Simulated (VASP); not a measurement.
# MnIr3O6 (Fm-3m) in VASP: single point with PBE

Aim: the single point of MnIr3O6 with PBE.

Everything below comes from runs of VASP 6.6.1. Logs are shortened: lines on timing, memory, paths and dates and some standing lists are left out, and cuts for length are marked.

### Step 1. The cell of the first run

Symmetry: Fm-3m, No. 225, cubic system. The conventional cell has a = 7.672 Å, b = 7.672 Å, c = 7.672 Å, α = 90.00°, β = 90.00°, γ = 90.00°. Within 2.5 Å of Mn (site symmetry m-3m) lie 6 O at 1.89 Å. Ir (site symmetry -43m) has 12 O at 2.71 Å and 4 Mn at 3.32 Å and 4 Ir at 3.32 Å within 3.6 Å. Within 2.6 Å of Ir (site symmetry m-3m) lie 6 O at 1.95 Å. Within 2.5 Å of O (site symmetry 4mm) lie 1 Mn at 1.89 Å and 1 Ir at 1.95 Å.

### Step 2. Single point, PBE, collinear spin

INCAR

```
SYSTEM = MnIr3O6
PREC     = Accurate       ! precision mode
ENCUT    = 520            ! plane-wave cutoff, eV
EDIFF    = 1E-6           ! SCF threshold, eV
ISMEAR   = 0              ! smearing method
SIGMA    = 0.1            ! smearing width, eV
LREAL    = .False.        ! projectors in reciprocal space
LASPH    = .True.         ! aspherical terms in the spheres
NELM     = 150            ! most SCF steps
ALGO     = Normal         ! electronic algorithm
ISIF     = 2              ! what is computed and relaxed
LWAVE    = .False.        ! write WAVECAR
LCHARG   = .False.        ! write CHGCAR
ISPIN    = 2              ! spin polarisation
MAGMOM   = -2.58 2.2 2.2 0 0.17 0.17 0.17 0.17 0.17 0.17 ! initial moments
LORBIT   = 11             ! projections on sites
LMAXMIX  = 4              ! l up to which the mixer works
GGA      = PE             ! functional
NBANDS   = 53             ! bands
```

KPOINTS

```
Automatic mesh
0
Gamma
  8 8 8
  0 0 0
```

POSCAR

```
MnIr3O6
1.0
    0.0000000000      3.8358836939      3.8358836939
    3.8358836939      0.0000000000      3.8358836939
    3.8358836939      3.8358836939      0.0000000000
Mn Ir O
1 3 6
Direct
    0.5000000000      0.5000000000      0.5000000000
    0.2500000000      0.2500000000      0.2500000000
    0.7500000000      0.7500000000      0.7500000000
    0.0000000000      0.0000000000      0.0000000000
    0.7459489346      0.2540510654      0.2540510654
    0.2540510654      0.7459489346      0.2540510654
    0.2540510654      0.7459489346      0.7459489346
    0.7459489346      0.2540510654      0.7459489346
    0.2540510654      0.2540510654      0.7459489346
    0.7459489346      0.7459489346      0.2540510654
```

Potentials or basis: VASP PAW PBE potentials, release 64 (Mn_pv, Ir, O).

On the command line:

```sh
> cat potpaw_PBE.64/Mn_pv/POTCAR potpaw_PBE.64/Ir/POTCAR potpaw_PBE.64/O/POTCAR > POTCAR
> mpirun -np 1 vasp_std > vasp.out
```

OUTCAR:

```text
SYSTEM = MnIr3O6
   PREC = Accurate
   ENCUT = 520
   EDIFF = 1E-6
   ISMEAR = 0
   LREAL = .False.
   LASPH = .True.
   NELM = 150
   ISIF = 2
   ISPIN = 2
   LORBIT = 11
   GGA = PE

 ion  position               nearest neighbor table
   1  0.500  0.500  0.500-   5 1.89   6 1.89   7 1.89   8 1.89   9 1.89  10 1.89
   2  0.250  0.250  0.250-   4 3.32   4 3.32   4 3.32   4 3.32
   3  0.750  0.750  0.750-   4 3.32   4 3.32   4 3.32   4 3.32
   4  0.000  0.000  0.000-   5 1.95   6 1.95   7 1.95   8 1.95   9 1.95  10 1.95   2 3.32   3 3.32
                             3 3.32   3 3.32   3 3.32   2 3.32   2 3.32   2 3.32
   5  0.746  0.254  0.254-   1 1.89   4 1.95
   6  0.254  0.746  0.254-   1 1.89   4 1.95
   7  0.254  0.746  0.746-   1 1.89   4 1.95
   8  0.746  0.254  0.746-   1 1.89   4 1.95
   9  0.254  0.254  0.746-   1 1.89   4 1.95
  10  0.746  0.746  0.254-   1 1.89   4 1.95

  LATTYP: Found a face centered cubic cell.
 ALAT       =     7.6717673878

  Lattice vectors:

 A1 = (   0.0000000000,   3.8358836939,   3.8358836939)
 A2 = (   3.8358836939,   0.0000000000,   3.8358836939)
 A3 = (   3.8358836939,   3.8358836939,   0.0000000000)

Analysis of symmetry for initial positions (statically):
=====================================================================
 Subroutine PRICEL returns:
 Original cell was already a primitive cell.

 Routine SETGRP: Setting up the symmetry group for a
 face centered cubic supercell.

 Subroutine GETGRP returns: Found 48 space group operations
 (whereof 48 operations were pure point group operations)
 out of a pool of 48 trial point group operations.

The static configuration has the point symmetry O_h .

Analysis of symmetry for dynamics (positions and initial velocities):
=====================================================================
 Subroutine PRICEL returns:
 Original cell was already a primitive cell.

 Routine SETGRP: Setting up the symmetry group for a
 face centered cubic supercell.

 Subroutine GETGRP returns: Found 48 space group operations
 (whereof 48 operations were pure point group operations)
 out of a pool of 48 trial point group operations.

The dynamic configuration has the point symmetry O_h .

Analysis of structural, dynamic, and magnetic symmetry:
=====================================================================
 Subroutine PRICEL returns:
 Original cell was already a primitive cell.

 Routine SETGRP: Setting up the symmetry group for a
 face centered cubic supercell.

 Subroutine GETGRP returns: Found 48 space group operations
 (whereof 48 operations were pure point group operations)
 out of a pool of 48 trial point group operations.

The overall configuration has the point symmetry O_h .

 Subroutine INISYM returns: Found 48 space group operations
 (whereof 48 operations are pure point group operations),
 and found     1 'primitive' translations

----------------------------------------------------------------------------------------

                                     Primitive cell

  volume of cell :     112.8824

  direct lattice vectors                    reciprocal lattice vectors
     0.000000000  3.835883694  3.835883694    -0.130348061  0.130348061  0.130348061
     3.835883694  0.000000000  3.835883694     0.130348061 -0.130348061  0.130348061
     3.835883694  3.835883694  0.000000000     0.130348061  0.130348061 -0.130348061

  length of vectors
     5.424758744  5.424758744  5.424758744     0.225769464  0.225769464  0.225769464

  position of ions in fractional coordinates (direct lattice)
     0.500000000  0.500000000  0.500000000
     0.250000000  0.250000000  0.250000000
     0.750000000  0.750000000  0.750000000
     0.000000000  0.000000000  0.000000000
     0.745948935  0.254051065  0.254051065
     0.254051065  0.745948935  0.254051065
     0.254051065  0.745948935  0.745948935
     0.745948935  0.254051065  0.745948935
     0.254051065  0.254051065  0.745948935
     0.745948935  0.745948935  0.254051065

  ion indices of the primitive-cell ions
   primitive index   ion index
                 1           1
                 2           2
                 3           3
                 4           4
                 5           5
                 6           6
                 7           7
                 8           8
                 9           9
                10          10

----------------------------------------------------------------------------------------

 KPOINTS: Automatic mesh

Automatic generation of k-mesh.
 Grid dimensions read from file:
 generate k-points for:    8    8    8

 Generating k-lattice:

  Cartesian coordinates                     Fractional coordinates (reciprocal lattice)
    -0.016293508  0.016293508  0.016293508     0.125000000  0.000000000  0.000000000
     0.016293508 -0.016293508  0.016293508     0.000000000  0.125000000  0.000000000
     0.016293508  0.016293508 -0.016293508     0.000000000  0.000000000  0.125000000

  Length of vectors
     0.028221183  0.028221183  0.028221183

  Shift w.r.t. Gamma in fractional coordinates (k-lattice)
     0.000000000  0.000000000  0.000000000

 Subroutine IBZKPT returns following result:
 ===========================================

 Found     29 irreducible k-points:

 Following reciprocal coordinates:
            Coordinates               Weight
  0.000000  0.000000  0.000000      1.000000
  0.125000  0.000000  0.000000      8.000000
  0.250000  0.000000  0.000000      8.000000
  0.375000  0.000000  0.000000      8.000000
  0.500000  0.000000  0.000000      4.000000
  0.125000  0.125000  0.000000      6.000000
[... 16 lines left out ...]
  0.500000  0.250000  0.125000     48.000000
 -0.375000  0.250000  0.125000     24.000000
 [... further k-points ...]
   k-points           NKPTS =     29   k-points in BZ     NKDIM =     29   number of bands    NBANDS=     53
   number of dos      NEDOS =    301   number of ions     NIONS =     10
   total plane-waves  NPLWV =  64000
   dimension x,y,z NGX =    40 NGY =   40 NGZ =   40
   dimension x,y,z NGXF=    80 NGYF=   80 NGZF=   80
   ions per type =               1   3   6
   NGX,Y,Z   is equivalent  to a cutoff of  12.26, 12.26, 12.26 a.u.
   NGXF,Y,Z  is equivalent  to a cutoff of  24.52, 24.52, 24.52 a.u.
 SYSTEM =  MnIr3O6
   PREC   = accura    normal or accurate (medium, high low for compatibility)
   ISTART =      0    job   : 0-new  1-cont  2-samecut
   ICHARG =      2    charge: 1-file 2-atom 10-const
   ISPIN  =      2    spin polarized calculation?
   LNONCOLLINEAR =      F non collinear calculations
   LSORBIT =      F    spin-orbit coupling
   LASPH  =      T    aspherical Exc in radial PAW
   ENCUT  =  520.0 eV  38.22 Ry    6.18 a.u.  10.09 10.09 10.09*2*pi/ulx,y,z
   NELM   =    150;   NELMIN=  2; NELMDL= -5     # of ELM steps
   EDIFF  = 0.1E-05   stopping-criterion for ELM
   LREAL  =      F    real-space projection
   EDIFFG = 0.1E-04   stopping-criterion for IOM
   NSW    =      0    number of steps for IOM
   IBRION =     -1    ionic relax: 0-MD 1-quasi-New 2-CG
   NFREE  =      0    steps in history (QN), initial steepest desc. (CG)
   ISIF   =      2    stress and relaxation
   ISYM   =      2    0-nonsym 1-usesym 2-fastsym
   POTIM  = 0.5000    time-step for ionic-motion
   TEBEG  =    0.0;   TEEND  =   0.0 temperature during run
   PSTRESS=    0.0 pullay stress
   NELECT =      76.0000    total number of electrons
   NUPDOWN=      -1.0000    fix difference up-down
   EMIN   =  10.00;   EMAX   =-10.00  energy-range for DOS
   EFERMI =   0.00;   METHOD = LEGACY
   ISMEAR =     0;   SIGMA  =   0.10  broadening in eV -4-tet -1-fermi 0-gaus
   EFERMI_NEDOS =   21; number of points for ismear=-14 and -15
   IALGO  =     38    algorithm
   IMIX   =      4    mixing-type and parameters
     AMIX     =   0.40;   BMIX     =  1.00
     AMIX_MAG =   1.60;   BMIX_MAG =  1.00
  volume/ion in A,a.u.               =      11.29        76.18
  Fermi-wavevector in a.u.,A,eV,Ry     =   1.434842  2.711457 28.011269  2.058770
  Thomas-Fermi vector in A             =   2.554206
   LORBIT       =     11    0 simple, 1 ext, 2 COOP (PROOUT), +10 PAW based schemes
   GGA     = PE    functional components
   LHFCALC =     F    Hartree Fock is set to
   AEXX    =    0.0000 exact exchange contribution
   IVDW    =     0    specifies the selected vdW correction
   LEPSILON=     F    determine dielectric tensor
   LRPA    =     F    only Hartree local field effects (RPA)
 spin polarized calculation
 Gauss-broadening in eV      SIGMA  =   0.10
  energy-cutoff  :      520.00
  volume of cell :      112.88
 maximum number of plane-waves:      3071
   NGX = 21   NGY = 21   NGZ = 21

 number of electron      76.0000020 magnetization       2.6853489

 Free energy of the ion-electron system (eV)
  ---------------------------------------------------
  ext. energy  EPLUGINS =         0.00000000
  ---------------------------------------------------
  free energy    TOTEN  =       -62.66719302 eV

  energy without entropy =      -62.61507529  energy(sigma->0) =      -62.64113415

 E-fermi :   5.9239     XC(G=0): -12.1270

 val. band max:        5.9178858912   @ k =  -0.3750   0.2500   0.0000
 cond. band min:       5.9244284542   @ k =  -0.3750   0.2500   0.1250
 fundamental gap:      0.0065425629
 Fermi energy:         5.9239101695

 spin component 1

 k-point     1 :       0.0000    0.0000    0.0000
  band No.  band energies     occupation
      1     -41.9971      1.00000
      2     -41.9971      1.00000
      3     -41.9971      1.00000
      4     -14.3935      1.00000
      5     -13.0248      1.00000
      6     -13.0248      1.00000
[... 1261 lines left out ...]
     49      10.1023      0.00000
     50      12.9923      0.00000

 [... further k-points ...]

 spin component 2

 k-point     1 :       0.0000    0.0000    0.0000
  band No.  band energies     occupation
      1     -44.9456      1.00000
      2     -44.9455      1.00000
      3     -44.9455      1.00000
      4     -14.1793      1.00000
      5     -12.7925      1.00000
      6     -12.7925      1.00000
[... 1261 lines left out ...]
     49       9.9039      0.00000
     50      13.3830      0.00000

 [... further k-points ...]

 [bands above 50 left out]

------------------------ aborting loop because EDIFF is reached ----------------------------------------

  FORCE on cell =-STRESS in cart. coord.  units (eV):
  Direction    XX          YY          ZZ          XY          YZ          ZX
  --------------------------------------------------------------------------------------
  -------------------------------------------------------------------------------------
  Total        0.8215849      0.8215849      0.8215849      0.0000000     -0.0000000      0.0000000
  in kB       11.6610261     11.6610261     11.6610261      0.0000000     -0.0000000      0.0000000
  external PRESSURE =      11.6610261 kB  Pullay stress =       0.0000000 kB

 VOLUME and BASIS-vectors are now :
 -----------------------------------------------------------------------------
  energy-cutoff  :      520.00
  volume of cell :      112.88
      direct lattice vectors                 reciprocal lattice vectors
     0.000000000  3.835883694  3.835883694    -0.130348061  0.130348061  0.130348061
     3.835883694  0.000000000  3.835883694     0.130348061 -0.130348061  0.130348061
     3.835883694  3.835883694  0.000000000     0.130348061  0.130348061 -0.130348061

 POSITION                                       TOTAL-FORCE (eV/Angst)
 -----------------------------------------------------------------------------------
      3.83588      3.83588      3.83588         0.000000     -0.000000     -0.000000
      1.91794      1.91794      1.91794        -0.000000     -0.000000     -0.000000
      5.75383      5.75383      5.75383         0.000000      0.000000      0.000000
      0.00000      0.00000      0.00000         0.000000     -0.000000      0.000000
      1.94902      3.83588      3.83588         0.116579     -0.000000      0.000000
      3.83588      1.94902      3.83588         0.000000      0.116579      0.000000
      5.72275      3.83588      3.83588        -0.116579     -0.000000      0.000000
      3.83588      5.72275      3.83588         0.000000     -0.116579      0.000000
      3.83588      3.83588      1.94902         0.000000     -0.000000      0.116579
      3.83588      3.83588      5.72275         0.000000     -0.000000     -0.116579
 -----------------------------------------------------------------------------------
    total drift:                                0.000000      0.000000      0.000000

  FREE ENERGIE OF THE ION-ELECTRON SYSTEM (eV)
  ---------------------------------------------------
  free  energy   TOTEN  =       -62.6671930168 eV

  energy  without entropy=      -62.6150752919  energy(sigma->0) =      -62.64113415

 total charge

# of ion       s       p       d       tot
------------------------------------------
    1        0.321   6.421   4.958  11.700
    2        0.295   0.163   6.886   7.343
    3        0.295   0.163   6.886   7.343
    4        0.636   0.926   6.883   8.445
    5        1.583   3.370   0.000   4.953
    6        1.583   3.370   0.000   4.953
    7        1.583   3.370   0.000   4.953
    8        1.583   3.370   0.000   4.953
    9        1.583   3.370   0.000   4.953
   10        1.583   3.370   0.000   4.953
--------------------------------------------------
tot         11.044  27.892  25.612  64.548

 magnetization (x)

# of ion       s       p       d       tot
------------------------------------------
    1       -0.012  -0.023  -2.625  -2.659
    2        0.021   0.007   2.115   2.142
    3        0.021   0.007   2.115   2.142
    4       -0.000   0.005   0.025   0.030
    5        0.001   0.154   0.000   0.154
    6        0.001   0.154   0.000   0.154
    7        0.001   0.154   0.000   0.154
    8        0.001   0.154   0.000   0.154
    9        0.001   0.154   0.000   0.154
   10        0.001   0.154   0.000   0.154
--------------------------------------------------
tot          0.033   0.918   1.630   2.581
```

It took 8 min on 1 thread of Intel Xeon Platinum 8488C (Sapphire Rapids), shared host; peak memory 0.46 GiB.

What came out:

| Quantity | Value |
| --- | --- |
| Free energy | -62.6672 eV |
| Pressure | 1.2 GPa |
| Largest force | 0.117 eV/Å |
| Net moment | 2.69 μB per cell |
| Site moments | Mn -2.66; Ir +2.14, +0.03; O +0.15 μB |
| Valence electrons inside the program's atomic spheres | Mn 11.70; Ir 7.34, 8.45; O 4.95 |

Forces in eV/Å, atoms in the order of the input:
```
Mn   0.000  0.000  0.000
Ir   0.000  0.000  0.000
Ir   0.000  0.000  0.000
Ir   0.000  0.000  0.000
O    0.117  0.000  0.000
O    0.000  0.117  0.000
O   -0.117  0.000  0.000
O    0.000 -0.117  0.000
O    0.000  0.000  0.117
O    0.000  0.000 -0.117
```

Caveat: spin-orbit coupling is left out, which moves the levels of the heavy elements; a cell with one magnetic atom can't hold antiferromagnetic order, which such compounds often take; semilocal functionals often make such compounds metallic where correlation or magnetic order opens a gap, which also shifts bond lengths. With open d or f shells a metallic result of PBE can be an artefact of self-interaction; +U or a hybrid may open a gap.
